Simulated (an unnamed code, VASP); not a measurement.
**Two plane-wave programs on Si2W**

File INCAR:

```
SYSTEM = Si2W
PREC = Accurate ; ENCUT = 500
EDIFF = 1E-6 ; ISMEAR = 0
SIGMA = 0.15 ; LREAL = .False.
LASPH = .True. ; NELM = 120
ALGO = Normal ; ISIF = 2
LWAVE = .False. ; LCHARG = .False.
GGA = PS ; NBANDS = 43
GGA_COMPAT = .False.
```

The input KPOINTS:

```
regular mesh
0
Gamma
  12 12 6
  0 0 0
```

POSCAR

```
Si2W
1.0
    4.5760866017      0.0000000000      0.0000000000
   -2.2880433009      3.9630072470      0.0000000000
    0.0000000000      0.0000000000      6.6033074698
Si W
6 3
Direct
    0.8003994762      0.6007989524      0.5000000000
    0.1280407013      0.8719592987      0.8333333333
    0.7439185975      0.8719592987      0.1666666667
    0.1280407013      0.2560814025      0.5000000000
    0.8003994762      0.1996005238      0.8333333333
    0.3992010476      0.1996005238      0.1666666667
    0.0757000887      0.5378500443      0.1666666667
    0.4621499557      0.5378500443      0.8333333333
    0.4621499557     -0.0757000887      0.5000000000
```

Input for the unnamed code:

```yaml
crystal:
  lattice:
    - [4.5760866017, 0.0, 0.0]
    - [-2.2880433009, 3.963007247, 0.0]
    - [0.0, 0.0, 6.6033074698]
  atoms:
    - { symbol: Si, position: [0.8003994762, 0.6007989524, 0.5] }
    - { symbol: Si, position: [0.1280407013, 0.8719592987, 0.8333333333] }
    - { symbol: Si, position: [0.7439185975, 0.8719592987, 0.1666666667] }
    - { symbol: Si, position: [0.1280407013, 0.2560814025, 0.5] }
    - { symbol: Si, position: [0.8003994762, 0.1996005238, 0.8333333333] }
    - { symbol: Si, position: [0.3992010476, 0.1996005238, 0.1666666667] }
    - { symbol: W, position: [0.0757000887, 0.5378500443, 0.1666666667] }
    - { symbol: W, position: [0.4621499557, 0.5378500443, 0.8333333333] }
    - { symbol: W, position: [0.4621499557, -0.0757000887, 0.5] }
basis:
  ecutwfc: 420
kpoints:
  mp_grid: { grid: [12, 12, 6] }
hamiltonian:
  xc: pbesol
scf:
  occupations: { method: gaussian, width: 0.15 }
output:
  forces: true
  stress: true
  eigenvalues: true
```

Change from the starting cell: mode 4 (154.8 1/cm) frozen in, largest displacement -0.300 Å.

Alike in both runs: task single point; functional PBEsol; k mesh 12 × 12 × 6; occupations gaussian, width 0.15 eV; no spin polarisation.

|  | VASP | unnamed code |
| --- | --- | --- |
| version | VASP 6.6.1 | unnamed code |
| potentials or method | VASP PAW PBE potentials, release 64 (Si, W_sv) | scalar-relativistic, plane waves, PAW |
| plane-wave cutoff (eV) | 500 | 420 |
| valence electrons in the cell | 66 | 66 |

The unnamed code gave:

```
gap on the k mesh at the Fermi level (eV)                     : none
pressure (GPa)                                                : 3.3
traceless stress, the component that is largest in VASP (GPa) : 4.82
rms of the force components (eV/Å)                            : 0.928
```

Task: Which values does VASP return?

Result: gap on the k mesh at the Fermi level (eV): none; pressure (GPa): 3.7; traceless stress, the component that is largest in VASP (GPa): 4.84; rms of the force components (eV/Å): 0.929.

VASP's potentials were made for PBE, not for PBEsol. Atom by atom the forces differ by 0.003 eV/Å (rms over components). A gap of «none» marks a metal or a gap that the smearing closes.

Spin-orbit coupling is off throughout.

How long it took:

|  | unnamed code | VASP |
| --- | --- | --- |
| wall time | 5.6 s | not given |
| run on | 2 threads | 1 core |
| processor | AMD EPYC 9R45 (Zen 5) | virtual AMD Turin |
| launch command | `dft run input.yaml --threads 2 --pin off --max-ram 5120MiB --backend cpu --events-out ev --progress --plain --runs-dir out` | `mpirun -np 1 vasp_std > vasp.out` |

Each time is that of a single run on a shared host, so it is rough. A run may also have computed things that aren't shown. The unnamed code was a development build.
